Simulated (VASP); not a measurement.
# Bi (Im-3m) in VASP: notebook

The runs below take Bi through single point, with PBEsol.

Program: VASP 6.6.1. These are calculated values, not measurements. Logs are shortened: lines on timing, memory, paths and dates and some standing lists are left out, and cuts for length are marked.

### Step 1. The cell of the first run

The structure is cubic, space group Im-3m (No. 229). Conventional cell: a = 4.027 Å, b = 4.027 Å, c = 4.027 Å, α = 90.00°, β = 90.00°, γ = 90.00°. Within 4.6 Å of Bi (site symmetry m-3m) lie 14 Bi at 3.49 to 4.03 Å.

This isn't the form of Bi at room conditions, which is rhombohedral.

### Step 2. Single point, PBEsol (32.65 Å³/atom)

The input, INCAR:

```
PREC = Accurate
ENCUT = 500
EDIFF = 1E-6
ISMEAR = 0
SIGMA = 0.1
LREAL = False
LASPH = True
NELM = 120
ALGO = Normal
ISIF = 2
LWAVE = False
LCHARG = False
GGA = PS
NBANDS = 14
GGA_COMPAT = False
```

The input, KPOINTS:

```
regular mesh
0
Gamma
  16 16 16
```

The input, POSCAR:

```
Bi
1.0
   -2.0133856944      2.0133856944      2.0133856944
    2.0133856944     -2.0133856944      2.0133856944
    2.0133856944      2.0133856944     -2.0133856944
Bi
1
Direct
    0.0000000000      0.0000000000      0.0000000000
```

Potentials or basis: VASP PAW PBE potentials, release 64 (Bi_d).

Started as:

```bash
$ cat potpaw_PBE.64/Bi_d/POTCAR > POTCAR
$ mpirun -np 1 vasp_std > vasp.out
```

OUTCAR:

```text
PREC = Accurate
   ENCUT = 500
   EDIFF = 1E-6
   ISMEAR = 0
   LREAL = False
   LASPH = True
   NELM = 120
   ISIF = 2
   GGA = PS

 ion  position               nearest neighbor table
   1  0.000  0.000  0.000-

  LATTYP: Found a body centered cubic cell.
 ALAT       =     4.0267713888

  Lattice vectors:

 A1 = (  -2.0133856944,   2.0133856944,   2.0133856944)
 A2 = (   2.0133856944,  -2.0133856944,   2.0133856944)
 A3 = (   2.0133856944,   2.0133856944,  -2.0133856944)

Analysis of symmetry for initial positions (statically):
=====================================================================
 Subroutine PRICEL returns:
 Original cell was already a primitive cell.

 Routine SETGRP: Setting up the symmetry group for a
 body centered cubic supercell.

 Subroutine GETGRP returns: Found 48 space group operations
 (whereof 48 operations were pure point group operations)
 out of a pool of 48 trial point group operations.

The static configuration has the point symmetry O_h .

Analysis of symmetry for dynamics (positions and initial velocities):
=====================================================================
 Subroutine PRICEL returns:
 Original cell was already a primitive cell.

 Routine SETGRP: Setting up the symmetry group for a
 body centered cubic supercell.

 Subroutine GETGRP returns: Found 48 space group operations
 (whereof 48 operations were pure point group operations)
 out of a pool of 48 trial point group operations.

The dynamic configuration has the point symmetry O_h .

 Subroutine INISYM returns: Found 48 space group operations
 (whereof 48 operations are pure point group operations),
 and found     1 'primitive' translations

----------------------------------------------------------------------------------------

                                     Primitive cell

  volume of cell :      32.6468

  direct lattice vectors                    reciprocal lattice vectors
    -2.013385694  2.013385694  2.013385694     0.000000000  0.248337912  0.248337912
     2.013385694 -2.013385694  2.013385694     0.248337912  0.000000000  0.248337912
     2.013385694  2.013385694 -2.013385694     0.248337912  0.248337912  0.000000000

  length of vectors
     3.487286318  3.487286318  3.487286318     0.351202844  0.351202844  0.351202844

  position of ions in fractional coordinates (direct lattice)
     0.000000000  0.000000000  0.000000000

  ion indices of the primitive-cell ions
   primitive index   ion index
                 1           1

----------------------------------------------------------------------------------------

 KPOINTS: regular mesh

Automatic generation of k-mesh.
 Grid dimensions read from file:
 generate k-points for:   16   16   16

 Generating k-lattice:

  Cartesian coordinates                     Fractional coordinates (reciprocal lattice)
     0.000000000  0.015521120  0.015521120     0.062500000  0.000000000  0.000000000
     0.015521120  0.000000000  0.015521120     0.000000000  0.062500000  0.000000000
     0.015521120  0.015521120  0.000000000     0.000000000  0.000000000  0.062500000

  Length of vectors
     0.021950178  0.021950178  0.021950178

  Shift w.r.t. Gamma in fractional coordinates (k-lattice)
     0.000000000  0.000000000  0.000000000

 Subroutine IBZKPT returns following result:
 ===========================================

 Found    145 irreducible k-points:

 Following reciprocal coordinates:
            Coordinates               Weight
  0.000000  0.000000  0.000000      1.000000
  0.062500  0.000000  0.000000     12.000000
  0.125000  0.000000  0.000000     12.000000
  0.187500  0.000000  0.000000     12.000000
  0.250000  0.000000  0.000000     12.000000
  0.312500  0.000000  0.000000     12.000000
[... 16 lines left out ...]
  0.187500  0.187500  0.000000     24.000000
  0.250000  0.187500 -0.000000     48.000000
 [... further k-points ...]
   k-points           NKPTS =    145   k-points in BZ     NKDIM =    145   number of bands    NBANDS=     14
   number of dos      NEDOS =    301   number of ions     NIONS =      1
   total plane-waves  NPLWV =  21952
   dimension x,y,z NGX =    28 NGY =   28 NGZ =   28
   dimension x,y,z NGXF=    56 NGYF=   56 NGZF=   56
   ions per type =               1
   NGX,Y,Z   is equivalent  to a cutoff of  13.35, 13.35, 13.35 a.u.
   NGXF,Y,Z  is equivalent  to a cutoff of  26.70, 26.70, 26.70 a.u.
 SYSTEM =  unknown system
   PREC   = accura    normal or accurate (medium, high low for compatibility)
   ISTART =      0    job   : 0-new  1-cont  2-samecut
   ICHARG =      2    charge: 1-file 2-atom 10-const
   ISPIN  =      1    spin polarized calculation?
   LNONCOLLINEAR =      F non collinear calculations
   LSORBIT =      F    spin-orbit coupling
   LASPH  =      T    aspherical Exc in radial PAW
   ENCUT  =  500.0 eV  36.75 Ry    6.06 a.u.   6.36  6.36  6.36*2*pi/ulx,y,z
   NELM   =    120;   NELMIN=  2; NELMDL= -5     # of ELM steps
   EDIFF  = 0.1E-05   stopping-criterion for ELM
   LREAL  =      F    real-space projection
   EDIFFG = 0.1E-04   stopping-criterion for IOM
   NSW    =      0    number of steps for IOM
   IBRION =     -1    ionic relax: 0-MD 1-quasi-New 2-CG
   NFREE  =      0    steps in history (QN), initial steepest desc. (CG)
   ISIF   =      2    stress and relaxation
   ISYM   =      2    0-nonsym 1-usesym 2-fastsym
   POTIM  = 0.5000    time-step for ionic-motion
   TEBEG  =    0.0;   TEEND  =   0.0 temperature during run
   PSTRESS=    0.0 pullay stress
   NELECT =      15.0000    total number of electrons
   NUPDOWN=      -1.0000    fix difference up-down
   EMIN   =  10.00;   EMAX   =-10.00  energy-range for DOS
   EFERMI =   0.00;   METHOD = LEGACY
   ISMEAR =     0;   SIGMA  =   0.10  broadening in eV -4-tet -1-fermi 0-gaus
   EFERMI_NEDOS =   21; number of points for ismear=-14 and -15
   IALGO  =     38    algorithm
   IMIX   =      4    mixing-type and parameters
     AMIX     =   0.40;   BMIX     =  1.00
     AMIX_MAG =   1.60;   BMIX_MAG =  1.00
  volume/ion in A,a.u.               =      32.65       220.31
  Fermi-wavevector in a.u.,A,eV,Ry     =   1.263257  2.387209 21.712415  1.595817
  Thomas-Fermi vector in A             =   2.396623
   LORBIT       =      0    0 simple, 1 ext, 2 COOP (PROOUT), +10 PAW based schemes
   GGA     = PS    functional components
   LHFCALC =     F    Hartree Fock is set to
   AEXX    =    0.0000 exact exchange contribution
   IVDW    =     0    specifies the selected vdW correction
   LEPSILON=     F    determine dielectric tensor
   LRPA    =     F    only Hartree local field effects (RPA)
 non-spin polarized calculation
 Gauss-broadening in eV      SIGMA  =   0.10
  energy-cutoff  :      500.00
  volume of cell :       32.65
 maximum number of plane-waves:       856
 NGX is ok and might be reduce to    28

 number of electron      15.0000005 magnetization

 Free energy of the ion-electron system (eV)
  ---------------------------------------------------
  ext. energy  EPLUGINS =         0.00000000
  ---------------------------------------------------
  free energy    TOTEN  =        -4.18282649 eV

  energy without entropy =       -4.17820934  energy(sigma->0) =       -4.18051791

 E-fermi :   7.1326     XC(G=0): -10.2127

 val. band max:        7.1321976426   @ k =  -0.4375   0.5000   0.1250
 cond. band min:       7.1696542223   @ k =   0.2500   0.2500   0.1250
 fundamental gap:      0.0374565797
 Fermi energy:         7.1325616717

 k-point     1 :       0.0000    0.0000    0.0000
  band No.  band energies     occupation
      1     -15.7542      2.00000
      2     -15.7542      2.00000
      3     -15.7542      2.00000
      4     -15.6436      2.00000
      5     -15.6436      2.00000
      6      -6.0493      2.00000
      7      11.9427      0.00000
      8      11.9427      0.00000
      9      11.9427      0.00000
     10      15.6619      0.00000
     11      17.6190      0.00000
     12      17.6190      0.00000
     13      17.6190      0.00000
     14      18.5581      0.00000

 k-point     2 :       0.0625    0.0000    0.0000
  band No.  band energies     occupation
      1     -15.7555      2.00000
      2     -15.7519      2.00000
      3     -15.7474      2.00000
      4     -15.6453      2.00000
      5     -15.6440      2.00000
      6      -5.9823      2.00000
      7      11.1819      0.00000
      8      11.7373      0.00000
      9      11.8862      0.00000
     10      16.1592      0.00000
     11      16.9303      0.00000
     12      17.1418      0.00000
     13      17.4807      0.00000
     14      18.8581      0.00000

 k-point     3 :       0.1250    0.0000    0.0000
  band No.  band energies     occupation
      1     -15.7591      2.00000
      2     -15.7456      2.00000
      3     -15.7281      2.00000
      4     -15.6493      2.00000
      5     -15.6448      2.00000
      6      -5.7828      2.00000
      7       9.6598      0.00000
      8      11.2236      0.00000
      9      11.7218      0.00000
     10      15.5956      0.00000
     11      16.4857      0.00000
     12      17.3087      0.00000
     13      17.5683      0.00000
     14      19.6093      0.00000
[... 324 lines left out ...]
 k-point    23 :       0.1875    0.1875    0.0000
  band No.  band energies     occupation
      1     -15.7622      2.00000
      2     -15.7261      2.00000
      3     -15.6627      2.00000
      4     -15.6526      2.00000
      5     -15.6303      2.00000
      6      -4.3715      2.00000
      7       5.2042      2.00000
      8       7.9201      0.00000
      9      10.2344      0.00000
     10      14.9946      0.00000
     11      15.9714      0.00000
     12      18.4953      0.00000
     13      19.4400      0.00000
     14      21.2087      0.00000

 k-point    24 :       0.2500    0.1875   -0.0000
  band No.  band energies     occupation
      1     -15.7638      2.00000
      2     -15.7178      2.00000
      3     -15.6609      2.00000
      4     -15.6552      2.00000
      5     -15.6127      2.00000
      6      -3.8614      2.00000
      7       4.2695      2.00000
      8       7.0784      1.55599
      9       9.9350      0.00000
     10      14.8447      0.00000
     11      16.3385      0.00000
     12      18.5573      0.00000
     13      20.5416      0.00000
     14      21.0862      0.00000

 [... further k-points ...]
[... 5 lines left out ...]
  --------------------------------------------------------------------------------------
  -------------------------------------------------------------------------------------
  Total       -0.8436670     -0.8436670     -0.8436670     -0.0000000     -0.0000000      0.0000000
  in kB      -41.4038506    -41.4038506    -41.4038506     -0.0000000     -0.0000000      0.0000000
  external PRESSURE =     -41.4038506 kB  Pullay stress =       0.0000000 kB

 VOLUME and BASIS-vectors are now :
 -----------------------------------------------------------------------------
  energy-cutoff  :      500.00
  volume of cell :       32.65
      direct lattice vectors                 reciprocal lattice vectors
    -2.013385694  2.013385694  2.013385694     0.000000000  0.248337912  0.248337912
     2.013385694 -2.013385694  2.013385694     0.248337912  0.000000000  0.248337912
     2.013385694  2.013385694 -2.013385694     0.248337912  0.248337912  0.000000000

 POSITION                                       TOTAL-FORCE (eV/Angst)
 -----------------------------------------------------------------------------------
      0.00000      0.00000      0.00000         0.000000     -0.000000      0.000000
 -----------------------------------------------------------------------------------
    total drift:                               -0.000000     -0.000000     -0.000000

  FREE ENERGIE OF THE ION-ELECTRON SYSTEM (eV)
  ---------------------------------------------------
  free  energy   TOTEN  =        -4.1828264851 eV

  energy  without entropy=       -4.1782093383  energy(sigma->0) =       -4.18051791
```

It used 41 s of CPU time on 1 thread of Intel(R) Xeon(R) Processor (Emerald Rapids) (shared host).

What came out:

- Free energy: -4.1828 eV
- Pressure: -4.1 GPa
- Band gap on the k mesh: zero (an odd number of electrons rules out a gap without spin polarisation)

Caveat: the cell stands under tension; the PAW data sets were made with another functional, which shifts forces and pressure a little; spin-orbit coupling is left out, which moves the levels of the heavy elements.

### Step 3. Single point, PBEsol

This run uses another cell than the first one, of 29.95 Å³/atom.

The input, INCAR:

```
SYSTEM = Bi
PREC = Accurate
ENCUT = 500
EDIFF = 1E-6
ISMEAR = 0
SIGMA = 0.1
LREAL = .False.
LASPH = .True.
NELM = 120
ALGO = Normal
ISIF = 2
LWAVE = .False.
LCHARG = .True.
GGA = PS
LELF = .True.
LVHAR = .True.
NBANDS = 14
GGA_COMPAT = .False.
```

The input, KPOINTS:

```
regular mesh
0
Gamma
  16 16 16
  0 0 0
```

The input, POSCAR:

```
Bi
1.0
   -1.9563721834      1.9563721834      1.9563721834
    1.9563721834     -1.9563721834      1.9563721834
    1.9563721834      1.9563721834     -1.9563721834
Bi
1
Direct
    0.0000000000      0.0000000000      0.0000000000
```

Potentials or basis: VASP PAW PBE potentials, release 64 (Bi_d).

Started as:

```bash
$ cat potpaw_PBE.64/Bi_d/POTCAR > POTCAR
$ mpirun -np 1 vasp_std > vasp.out
```

Wall time 35 s (1 thread of Intel Xeon 8481C, shared host); peak memory 0.19 GiB.

It converged, with:

| Item | Value |
| --- | --- |
| Free energy | -4.2197 eV |
| Pressure | -0.1 GPa |
| Band gap on the k mesh | zero (an odd number of electrons rules out a gap without spin polarisation) |

Levels at points of the mesh, in eV from the Fermi level:
| k point | band 5 | band 6 | band 7 | band 8 | band 9 | band 10 |
| --- | --- | --- | --- | --- | --- | --- |
| (0.00, 0.00, 0.00) | -22.82 | -13.79 | 5.41 | 5.41 | 5.41 | 9.62 |
| (0.50, 0.00, 0.00) | -22.72 | -10.52 | -5.29 | 1.67 | 3.57 | 6.11 |
| (0.50, 0.50, 0.50) | -22.75 | -8.23 | -1.88 | -1.88 | -1.88 | 3.50 |

Caveat: the PAW data sets were made with another functional, which shifts forces and pressure a little; spin-orbit coupling is left out, which moves the levels of the heavy elements.

The gap in the log of VASP goes by the Fermi energy; the results here count the filled bands.